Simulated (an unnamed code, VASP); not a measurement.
**Two plane-wave programs on Mg3CdTe4**

The input INCAR:

```
SYSTEM = Mg3CdTe4
PREC = Accurate
ENCUT = 600
EDIFF = 1E-7
ISMEAR = 0
SIGMA = 0.01
LREAL = .False.
LASPH = .True.
NELM = 120
ALGO = Normal
ISIF = 3
LWAVE = .False.
LCHARG = .False.
GGA = PE
IBRION = 2
NSW = 80
EDIFFG = -0.001
GGA_COMPAT = .False.
NELMIN = 4
```

File KPOINTS:

```
regular mesh
0
Gamma
  12 12 4
  0 0 0
```

POSCAR

```
Mg3CdTe4
1.0
    4.2680687466      0.0000000289      0.0000000000
   -2.1340343983      3.6962559452      0.0000000000
    0.0000000000      0.0000000000     13.8542928000
Mg Cd Te
3 1 4
Direct
    0.0000000000      0.0000000000      0.0000000000
    0.0000000000      0.0000000000      0.7522140000
    0.0000000000      0.0000000000      0.2477860000
    0.0000000000      0.0000000000      0.5000000000
    0.3333333333      0.6666666667      0.8764130000
    0.3333333333      0.6666666667      0.3697910000
    0.6666666667      0.3333333333      0.1235870000
    0.6666666667      0.3333333333      0.6302090000
```

Input for the unnamed code:

```yaml
crystal:
  lattice:
    - [4.2680687466, 2.89e-08, 0.0]
    - [-2.1340343983, 3.6962559452, 0.0]
    - [0.0, 0.0, 13.8542928]
  atoms:
    - { symbol: Mg, position: [0.0, 0.0, 0.0] }
    - { symbol: Mg, position: [0.0, 0.0, 0.752214] }
    - { symbol: Mg, position: [0.0, 0.0, 0.247786] }
    - { symbol: Cd, position: [0.0, 0.0, 0.5] }
    - { symbol: Te, position: [0.3333333333, 0.6666666667, 0.876413] }
    - { symbol: Te, position: [0.3333333333, 0.6666666667, 0.369791] }
    - { symbol: Te, position: [0.6666666667, 0.3333333333, 0.123587] }
    - { symbol: Te, position: [0.6666666667, 0.3333333333, 0.630209] }
basis:
  ecutwfc: 420
kpoints:
  mp_grid: { grid: [12, 12, 4] }
hamiltonian:
  xc: pbe
scf:
  occupations: { method: fixed }
output:
  forces: true
  stress: true
  eigenvalues: true
relax:
  adjacent_minimum: "off"
  f_tol: 0.001
  max_steps: 60
  cell: { stress_tol: 0.01 }
```

Alike in both runs: task relaxation of cell and atoms; functional PBE; k mesh 12 × 12 × 4; no spin polarisation.

|  | VASP | unnamed code |
| --- | --- | --- |
| version | VASP 6.6.1 | unnamed code |
| potentials or method | VASP PAW PBE potentials, release 64 (Mg, Cd, Te) | scalar-relativistic, plane waves, PAW |
| plane-wave cutoff (eV) | 600 | 420 |
| occupations | gaussian, width 0.01 eV | fixed |
| valence electrons in the cell | 42 | 114 |

VASP gave:

```
gap on the k mesh at the Fermi level, each at its own relaxed structure (eV)  : 0.36
relaxed volume (Å³/atom)                                                      : 27.31
relaxed length of the cell vector where the two differ most in proportion (Å) : 13.849
```

**Question.** Estimate the unnamed code's values.

**Answer.** gap on the k mesh at the Fermi level, each at its own relaxed structure (eV): 0.38; relaxed volume (Å³/atom): 27.32; relaxed length of the cell vector where the two differ most in proportion (Å): 13.854.

VASP's potentials hold 42 valence electrons a cell and the unnamed code's 114, so a difference there can come from the potentials and not from the codes.

Spin-orbit coupling is off throughout.

Time and hardware:

- unnamed code: 17 s of wall time on 4 threads of an Intel Xeon 6975P-C (Granite Rapids), started by `dft run input.yaml --threads 4 --pin off --max-ram 8192MiB --backend cpu --events-out ev --progress --plain --runs-dir out`.

Each time is that of a single run on a host shared with other jobs, which can slow it. The unnamed code's time covers its whole relaxation, of 2 steps. The unnamed code was a development build. These times show the scale of the cost.
